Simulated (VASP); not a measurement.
# Mg: single point with PBE

The system is Mg.

```
Mg
1.0
     8.73000    0.00000    0.00000
    -4.36500    7.56040    0.00000
     0.00000    0.00000    9.71003
Mg
36
Direct
  0.97546 0.06845 0.07051
  0.07406 0.24496 0.33984
  0.99735 0.04280 0.57199
  0.06957 0.25319 0.78268
  0.96670 0.39467 0.04524
  0.10462 0.60445 0.29776
  0.00695 0.40690 0.56953
  0.06180 0.60174 0.79476
  0.97102 0.73413 0.05418
  0.12412 0.95754 0.33033
  0.00313 0.74315 0.55268
  0.11524 0.94121 0.80475
  0.30834 0.08429 0.08431
  0.45525 0.30653 0.29401
  0.39682 0.06221 0.55208
  0.41795 0.26606 0.79839
  0.29205 0.38352 0.02492
  0.45166 0.63297 0.27084
  0.30676 0.34645 0.53181
  0.40522 0.56674 0.79462
  0.27661 0.74382 0.05309
  0.42171 0.97007 0.26876
  0.31782 0.71025 0.56208
  0.44045 0.92720 0.79785
  0.62888 0.04959 0.05064
  0.78788 0.28816 0.31504
  0.68723 0.06609 0.54231
  0.76573 0.28619 0.79281
  0.64637 0.37698 0.04126
  0.79538 0.63811 0.28761
  0.67600 0.41433 0.55510
  0.78146 0.61599 0.79177
  0.64259 0.69832 0.03222
  0.72285 0.92555 0.32527
  0.63068 0.68807 0.52935
  0.73089 0.90802 0.77804
```

```
Program                : VASP 6.6.1
Task                   : single point
Functional             : PBE
Potentials or basis    : VASP PAW PBE potentials, release 64 (Mg)
Cutoff                 : 520 eV
k mesh                 : 2 × 2 × 1
Occupations            : fermi-dirac, width 0.11 eV
Spin                   : no spin polarisation
Dipole correction      : no
Further INCAR settings : LREAL = Auto; ALGO = Normal; EDIFF = 1e-07; NBANDS = 60
```

The pressure is 18.0 GPa, the largest force is 2.565 eV/Å and the band gap on the k mesh is zero (bands 36 and 37 overlap by 0.36 eV).

Forces on the atoms (eV/Å):
```
Mg  -0.454 -0.592 -0.221
Mg  -0.263  0.610 -1.612
Mg  -0.363 -0.543 -0.500
Mg   0.126  0.087  1.351
Mg   0.537 -0.152  0.213
Mg   0.128  0.102  0.559
Mg  -0.296 -0.310 -1.111
Mg   1.885  0.447  0.728
Mg   0.112  0.200 -0.419
Mg  -0.647  0.004 -0.273
Mg   0.372 -0.672 -0.236
Mg  -0.218  0.231  0.541
Mg  -0.641 -0.289 -2.030
Mg  -0.046  0.430  0.491
Mg  -1.791  0.150 -0.189
Mg   0.601 -0.156 -0.046
Mg  -0.165  0.290  1.073
Mg  -1.141 -1.276  0.204
Mg   0.595  0.816  0.859
Mg  -0.285  1.001 -0.539
Mg   1.310 -0.502 -0.889
Mg   1.469 -0.654  1.999
Mg   0.454  0.354 -0.774
Mg  -0.704  0.154  0.399
Mg   0.961 -0.049 -0.499
Mg  -0.843 -0.113 -0.568
Mg   0.295  0.218  0.839
Mg  -0.430 -1.360  0.245
Mg  -0.307  0.424  0.121
Mg  -0.374 -0.450  0.597
Mg   0.301 -0.696 -0.456
Mg  -1.443  0.064  0.255
Mg  -0.633  0.650 -0.072
Mg   1.245  0.913 -1.393
Mg  -0.074  0.316  0.580
Mg   0.725  0.353  0.775
```

Stress tensor (GPa, compression positive):
```
17.74 -0.13 -0.22
-0.13 17.48 -0.31
-0.22 -0.31 18.78
```

Levels at points of the mesh, in eV from the Fermi level:
| k point | band 35 | band 36 | band 37 | band 38 | band 39 | band 40 |
| --- | --- | --- | --- | --- | --- | --- |
| (0.00, 0.00, 0.00) | 0.21 | 0.25 | 0.37 | 0.42 | 0.50 | 0.56 |
| (0.50, 0.00, 0.00) | -0.30 | -0.24 | -0.08 | 0.02 | 0.04 | 0.13 |
| (0.00, 0.50, 0.00) | -0.27 | -0.22 | -0.08 | 0.01 | 0.05 | 0.18 |
| (0.50, 0.50, 0.00) | -0.30 | -0.27 | -0.10 | -0.05 | 0.05 | 0.11 |

It took 9.4 min on 1 thread of AMD EPYC 7R43 64-Core Processor (Zen 3) (shared host), peak memory 0.65 GiB.

Caveat: the k points lie up to 0.65 Å⁻¹ apart; the atoms stand as in a frame of molecular dynamics; forces of over 1 eV/Å act on the atoms, so gaps and moduli don't describe the material at rest.
